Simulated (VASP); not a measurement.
ScF: single point with PBE

ScF:

```xyz
2
Lattice="3.0245 0.0000 0.0000 -1.5122 2.6193 0.0000 0.0000 0.0000 3.5769" Properties=species:S:1:pos:R:3 pbc="T T T"
Sc    0.0000    1.7462    1.7885
F     0.0000    0.0000    0.0000
```

The cell was built from a structure type or drawn by symmetry, and may not be a known phase.

```
Program                : VASP 6.6.1
Task                   : single point
Functional             : PBE
Potentials or basis    : VASP PAW PBE potentials, release 64 (Sc_sv, F)
Cutoff                 : 600 eV
k mesh                 : 7 × 7 × 6
Occupations            : gaussian, width 0.2 eV
Spin                   : no spin polarisation
Dipole correction      : no
Further INCAR settings : ALGO = Normal; EDIFF = 1e-06; NBANDS = 16
```

The pressure is 0.1 GPa. The band gap on the k mesh is zero (bands 9 and 10 overlap by 0.28 eV).

Stress tensor (GPa, compression positive):
```
0.06 0.00 0.00
0.00 0.06 0.00
0.00 0.00 0.25
```

Levels at points of the mesh, in eV from the Fermi level:
| k point | band 6 | band 7 | band 8 | band 9 | band 10 | band 11 | band 12 | band 13 |
| --- | --- | --- | --- | --- | --- | --- | --- | --- |
| (0.00, 0.00, 0.00) | -8.27 | -7.43 | -7.43 | -3.25 | -0.40 | 1.25 | 1.25 | 2.64 |
| (0.00, 0.00, 0.50) | -9.41 | -7.42 | -7.42 | -1.46 | 0.98 | 0.98 | 2.36 | 2.47 |

Run time: 14 s on 1 thread of Intel(R) Xeon(R) Platinum 8488C (Sapphire Rapids) (shared host), peak memory 0.15 GiB.
